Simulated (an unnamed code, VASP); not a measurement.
# AgI in VASP and in the unnamed code

INCAR

```
SYSTEM = AgI
PREC     = Accurate       ! precision mode
ENCUT    = 500            ! plane-wave cutoff, eV
EDIFF    = 1E-6           ! SCF threshold, eV
ISMEAR   = -1             ! smearing method
SIGMA    = 0.05           ! smearing width, eV
LREAL    = .FALSE.        ! projectors in reciprocal space
LASPH    = .TRUE.         ! aspherical terms in the spheres
NELM     = 120            ! most SCF steps
ALGO     = Normal         ! electronic algorithm
ISIF     = 2              ! what is computed and relaxed
LWAVE    = .FALSE.        ! write WAVECAR
LCHARG   = .FALSE.        ! write CHGCAR
GGA      = CA             ! functional
NBANDS   = 16             ! bands
GGA_COMPAT= .FALSE.
```

Contents of KPOINTS:

```
Automatic mesh
0
G
  7 7 7
  0 0 0
```

The input POSCAR:

```
AgI
1.0
    0.0000000000      3.2790904105      3.2790904105
    3.2790904105      0.0000000000      3.2790904105
    3.2790904105      3.2790904105      0.0000000000
I Ag
1 1
Direct
    0.7500000000      0.7500000000      0.7500000000
    0.0000000000      0.0000000000      0.0000000000
```

Contents of input.yaml:

```yaml
crystal:
  lattice:
    - [0.0, 3.2790904105, 3.2790904105]
    - [3.2790904105, 0.0, 3.2790904105]
    - [3.2790904105, 3.2790904105, 0.0]
  atoms:
    - { symbol: I, position: [0.75, 0.75, 0.75] }
    - { symbol: Ag, position: [0.0, 0.0, 0.0] }
hamiltonian:
  xc: lda
  pseudopotentials: { kind: paw }
kpoints:
  mp_grid: { grid: [7, 7, 7] }
scf:
  occupations: { method: fermi_dirac, width: 0.05 }
output:
  forces: true
  stress: true
  eigenvalues: true
  write_density: true
  write_potential: true
  elf: true
  volumetric_format: npy
```

Alike in both runs: task single point; functional LDA; k mesh 7 × 7 × 7; occupations fermi-dirac, width 0.05 eV; no spin polarisation.

```csv
,VASP,unnamed code
version,VASP 6.6.1,unnamed code
potentials or method,"VASP PAW LDA potentials, release 64 (I, Ag)",unnamed-code PAW
plane-wave cutoff (eV),500,420
valence electrons in the cell,18,36
```

|  | VASP | unnamed code | unnamed code less VASP |
| --- | --- | --- | --- |
| gap on the k mesh at the Fermi level (eV) | 1.09 | 1.06 | -0.033 |
| least direct gap on the mesh (eV) | 1.09 | 1.06 | -0.033 |
| pressure (GPa) | -3.1 | -3.1 | -0.01 |

LDA's correlation is that of Perdew and Zunger in VASP and of Perdew and Wang (1992) in the unnamed code. VASP's potentials hold 18 valence electrons a cell and the unnamed code's 36, so a difference there can come from the potentials and not from the codes.

Spin-orbit coupling is off throughout. Noted on the unnamed code's run: odd divisions of the mesh miss points on the zone boundary, where band edges often lie, so the gap on the mesh can be too wide.

How long it took:

- unnamed code: 2.8 s of wall time on 1 thread of an Intel Xeon at 2.3 GHz, started by `dft run input.yaml --threads 1 --pin off --max-ram 3584MiB --backend cpu --events-out ev --progress --plain --runs-dir out`.

Each time is that of a single run on a host shared with other jobs, which can slow it. A run may also have computed things that aren't shown. The unnamed code was a development build. These times show the scale of the cost.
